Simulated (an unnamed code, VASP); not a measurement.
# Rh in VASP and in the unnamed code

```
Rh
1.0
     0.00000    1.90155    1.92057
     1.90155    0.00000    1.92057
     1.90155    1.90155    0.00000
Rh
1
Direct
  0.00000 0.00000 0.00000
```

Change from the starting cell: strain +0.0100 x Voigt [0, 0, 1, 0, 0, 0], atoms carried along.

Alike in both runs: task single point; functional r2SCAN; k mesh 22 × 22 × 22; occupations gaussian, width 0.15 eV; no spin polarisation.

|  | VASP | unnamed code |
| --- | --- | --- |
| version | VASP 6.6.1 | unnamed code |
| potentials or method | VASP PAW PBE potentials, release 64 (Rh_pv) | scalar-relativistic, plane waves, PAW |
| plane-wave cutoff (eV) | 520 | 500 |
| valence electrons in the cell | 15 | 17 |

The unnamed code gave:

* gap on the k mesh at the Fermi level (eV): none
* pressure (GPa): -3.3
* traceless stress, the component that is largest in VASP (GPa): -1.58

Task: What did VASP give for the same quantities?

Result: gap on the k mesh at the Fermi level (eV): none; pressure (GPa): -2.2; traceless stress, the component that is largest in VASP (GPa): -1.59.

VASP's potentials were made for PBE, not for r2SCAN. A gap of «none» marks a metal or a gap that the smearing closes. VASP's potentials hold 15 valence electrons a cell and the unnamed code's 17, so a difference there can come from the potentials and not from the codes.

Cost of the runs:

- unnamed code: 14 s of wall time on 1 thread of an Intel Xeon at 2.7 GHz, started by `dft run input.yaml --threads 1 --pin off --max-ram 2560MiB --backend cpu --events-out ev --progress --plain --runs-dir out`.

Each time is that of a single run on a shared host, so it is rough. A time includes anything else that the run computed. The unnamed code was a development build.
